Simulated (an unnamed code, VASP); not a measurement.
## One calculation of MgSe, two programs

Contents of INCAR:

```
  PREC = Accurate
  ENCUT = 520
  EDIFF = 1E-8
  ISMEAR = -1
  SIGMA = 0.01
  LREAL = F
  LASPH = T
  NELM = 120
  ALGO = Normal
  ISIF = 2
  LWAVE = F
  LCHARG = F
  GGA = PE
  LEFG = T
  NBANDS = 16
  GGA_COMPAT = F
```

File KPOINTS:

```
Automatic mesh
0
Gamma
  7 7 4
```

File POSCAR:

```
MgSe
1.0
    4.2073484884      0.0000000000      0.0000000000
   -2.1036742442      3.6436706736      0.0000000000
    0.0000000000      0.0000000000      6.7939192723
Mg Se
2 2
Direct
    0.6666666667      0.3333333333      0.4983122400
    0.3333333333      0.6666666667      0.9983122400
    0.6666666667      0.3333333333      0.8766877600
    0.3333333333      0.6666666667      0.3766877600
```

Input for the unnamed code:

```yaml
crystal:
  lattice:
    - [4.2073484884, 0.0, 0.0]
    - [-2.1036742442, 3.6436706736, 0.0]
    - [0.0, 0.0, 6.7939192723]
  atoms:
    - { symbol: Mg, position: [0.6666666667, 0.3333333333, 0.49831224] }
    - { symbol: Mg, position: [0.3333333333, 0.6666666667, 0.99831224] }
    - { symbol: Se, position: [0.6666666667, 0.3333333333, 0.87668776] }
    - { symbol: Se, position: [0.3333333333, 0.6666666667, 0.37668776] }
kpoints:
  mp_grid: { grid: [7, 7, 4] }
scf:
  occupations: { method: fermi_dirac, width: 0.01 }
hamiltonian:
  xc: pbe
  pseudopotentials: { kind: all_electron, datasets: crystal }
output:
  forces: true
  stress: true
  eigenvalues: true
  efg: { contact_densities: true }
```

Change from the starting cell: volume scaled by 0.99, crystal datasets.

Alike in both runs: task electric field gradients; functional PBE; k mesh 7 × 7 × 4; occupations fermi-dirac, width 0.01 eV; no spin polarisation.

```csv
,VASP,unnamed code
version,VASP 6.6.1,unnamed code
potentials or method,"VASP PAW PBE potentials, release 64 (Mg, Se), cutoff 520 eV","all-electron PAW with datasets made for the crystal, scalar-relativistic"
```

```tsv
	VASP	unnamed code	unnamed code less VASP
gap on the k mesh at the Fermi level (eV)	2.70	2.71	+0.003
pressure (GPa)	1.6	1.6	+0.05
rms of the force components (eV/Å)	0.007	0.007	+0.0002
size of Vzz on the site where it differs most (V/Å²)	0.9	0.9	+0.06
```

Atom by atom the forces differ by 0.000 eV/Å (rms over components). The unnamed code ran all-electron here, and VASP with PAW potentials.

Cost of the runs:

|  | unnamed code | VASP |
| --- | --- | --- |
| wall time | 8.8 s | not given |
| run on | 1 thread | 1 core |
| processor | Intel Xeon Platinum 8488C (Sapphire Rapids) | AMD EPYC 7R43 (Zen 3) |
| launch command | `dft run input.yaml --threads 1 --pin off --max-ram 6144MiB --backend cpu --events-out ev --progress --plain --runs-dir out` | `mpirun -np 1 vasp_std > vasp.out` |

Each run was timed once on a host shared with other jobs, which can slow it. A time includes anything else that the run computed. The unnamed code was a development build.
